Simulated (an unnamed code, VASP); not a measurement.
# Si2GeO6: VASP beside the unnamed code

```
Si Ge O
1.0
     4.40243   -2.49928   -0.00030
     4.40243    2.49928   -0.00030
    -0.06324    0.00000    5.57205
Si Ge O
2 1 6
Direct
  0.99836 0.46655 0.16298
  0.53345 0.00164 0.83702
  0.47035 0.52965 0.50000
  0.27747 0.14874 0.05002
  0.60503 0.25884 0.73267
  0.11874 0.59581 0.38276
  0.40419 0.88126 0.61724
  0.85126 0.72253 0.94998
  0.74116 0.39497 0.26733
```

Alike in both runs: functional PBE; k mesh 6 × 6 × 4; no spin polarisation.

The unnamed code relaxed the structure, and its values are those at the end. VASP's run is a single point on that final structure, the one shown.

```csv
,VASP,unnamed code
version,VASP 6.6.1,unnamed code
potentials or method,"VASP PAW PBE potentials, release 64 (Si, Ge_d, O)","scalar-relativistic, plane waves, PAW"
plane-wave cutoff (eV),600,420
occupations,"gaussian, width 0.01 eV",fixed
valence electrons in the cell,58,58
```

VASP gave:

| Property | Result |
| --- | --- |
| gap on the k mesh at the Fermi level (eV) | 4.55 |
| least direct gap on the mesh (eV) | 4.73 |
| pressure (GPa) | -0.3 |
| rms of the force components (eV/Å) | 0.030 |

Question: What did the unnamed code give for the same quantities?

Answer: gap on the k mesh at the Fermi level (eV): 4.56; least direct gap on the mesh (eV): 4.74; pressure (GPa): 0.0; rms of the force components (eV/Å): 0.000.

Time and hardware:

|  | VASP | unnamed code |
| --- | --- | --- |
| wall time | not given | 33 s |
| run on | 1 core | 1 thread |
| processor | virtual AMD Turin | Intel Xeon 6975P-C (Granite Rapids) |
| launch command | `mpirun -np 1 vasp_std > vasp.out` | `dft run input.yaml --threads 1 --pin off --max-ram 2560MiB --backend cpu --events-out ev --progress --plain --runs-dir out` |

Each time is that of a single run on a host shared with other jobs, which can slow it. The unnamed code's time covers its whole relaxation, of 2 steps. The unnamed code was a development build.
